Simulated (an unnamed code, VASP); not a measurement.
Sc in VASP and in the unnamed code

File POSCAR:

```
Sc
1.0
    3.3280716152      0.0000000000      0.0000000000
   -1.6640358076      2.8821945644      0.0000000000
    0.0000000000      0.0000000000      5.2121495536
Sc
2
Direct
    0.3333333333      0.6666666667      0.2500000000
    0.6666666667      0.3333333333      0.7500000000
```

INCAR.step1

```
SYSTEM = Sc
PREC = Accurate
ENCUT = 520
ISMEAR = 0
SIGMA = 0.3
LREAL = .False.
LASPH = .True.
NELM = 80
NBANDS = 18
GGA = PE
ALGO = Normal
EDIFF = 1E-4
LWAVE = .True.
LCHARG = .False.
```

File INCAR.step2:

```
SYSTEM = Sc
PREC = Accurate
ENCUT = 520
EDIFF = 1E-7
ISMEAR = 0
SIGMA = 0.3
LREAL = .False.
LASPH = .True.
NELM = 80
ALGO = Normal
ISIF = 2
LWAVE = .False.
LCHARG = .True.
METAGGA = R2SCAN
LMIXTAU = .True.
LELF = .True.
LVHAR = .True.
NBANDS = 18
ISTART = 1
```

The input KPOINTS:

```
regular mesh
0
Gamma
  11 11 6
  0 0 0
```

Input for the unnamed code:

```yaml
crystal:
  lattice:
    - [3.3280716152, 0.0, 0.0]
    - [-1.6640358076, 2.8821945644, 0.0]
    - [0.0, 0.0, 5.2121495536]
  atoms:
    - { symbol: Sc, position: [0.3333333333, 0.6666666667, 0.25] }
    - { symbol: Sc, position: [0.6666666667, 0.3333333333, 0.75] }
hamiltonian:
  xc: r2scan
  pseudopotentials:
    kind: paw
    paw:
      Sc: "pseudopotentials/Sc.paw"
basis:
  ecutwfc: 500
  fft_grid_basis: typed
kpoints:
  mp_grid: { grid: [11, 11, 6], shift: [0, 0, 0] }
magnetization:
  spin_polarized: false
scf:
  occupations: { method: gaussian, width: 0.3 }
  lower_state_search: "off"
output:
  stress: true
```

Alike in both runs: task single point; functional r2SCAN; k mesh 11 × 11 × 6; occupations gaussian, width 0.3 eV; no spin polarisation.

```csv
,VASP,unnamed code
version,VASP 6.6.1,unnamed code
potentials or method,"VASP PAW PBE potentials, release 64 (Sc_sv)","plane waves (500 eV) with PAW, scalar-relativistic"
plane-wave cutoff (eV),520,500
valence electrons in the cell,22,22
```

|  | VASP | unnamed code | unnamed code less VASP |
| --- | --- | --- | --- |
| pressure (GPa) | 0.3 | 0.1 | -0.20 |
| traceless stress, the component that is largest in VASP (GPa) | 0.09 | 0.09 | -0.005 |

VASP's potentials were made for PBE, not for r2SCAN.

Cost of the runs:

- unnamed code: 2.8 s of wall time on 2 threads of an Arm Neoverse V2, started by `dft run input.yaml --threads 2 --pin off --max-ram 5120MiB --backend cpu --events-out ev --progress --plain --runs-dir out`.

Each run was timed once on a shared host, so it is rough. A run may also have computed things that aren't shown. The unnamed code was a development build.
